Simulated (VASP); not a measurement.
The system is K.

```
CELL_PARAMETERS angstrom
-2.61800 2.61800 2.61800
2.61800 -2.61800 2.61800
2.61800 2.61800 -2.61800
ATOMIC_POSITIONS crystal
K 0.00000 0.00000 0.00000
```

```yaml
Program: VASP 6.6.1
Task: relaxation of cell and atoms
Functional: LDA
Potentials_or_basis: VASP PAW LDA potentials, release 64 (K_sv)
Cutoff: 600 eV
k_mesh: 12 × 12 × 12
Occupations: gaussian, width 0.1 eV
Spin: no spin polarisation
```

At the start: pressure -0.4 GPa; volume 71.77 Å³/atom.

Problem. Where does the relaxation end?

Solution. Over 16 steps the energy falls by 10.7 meV/atom and the volume is 64.17 Å³/atom (-10.6 %); space group Im-3m (No. 229, to 0.1 Å) before and after.

The path:
```
step  energy change (eV)  largest force (eV/Å)  pressure (GPa)  volume (Å³)
   1              0.0000                0.0000           -0.41        71.77
   2             -0.0044                0.0000           -0.33        69.89
   3             -0.0103                0.0000           -0.08        65.42
   4             -0.0107                0.0000            0.01        64.06
   5             -0.0107                0.0000           -0.01        64.24
   6             -0.0107                0.0000           -0.01        64.24
   7             -0.0107                0.0000           -0.01        64.23
   8             -0.0107                0.0000           -0.01        64.23
   9             -0.0107                0.0000           -0.01        64.23
  10             -0.0107                0.0000           -0.01        64.23
  11             -0.0107                0.0000           -0.01        64.23
  12             -0.0107                0.0000           -0.01        64.23
  13             -0.0107                0.0000           -0.01        64.22
  14             -0.0107                0.0000           -0.01        64.22
  15             -0.0107                0.0000           -0.01        64.20
  16             -0.0107                0.0000            0.00        64.17
```

Final structure:
```yaml
crystal:
  lattice:
    - [-2.52205, 2.52205, 2.52205]
    - [2.52205, -2.52205, 2.52205]
    - [2.52205, 2.52205, -2.52205]
  atoms:
    - { symbol: K, position: [0.00000, 0.00000, 0.00000] }
```

Time and hardware: the LDA cell relaxation behind this took 2.7 min on one MPI rank of Intel Xeon 8481C. Launch command: `mpirun -np 1 vasp_std > vasp.out`. The host was shared, so the time is rough.
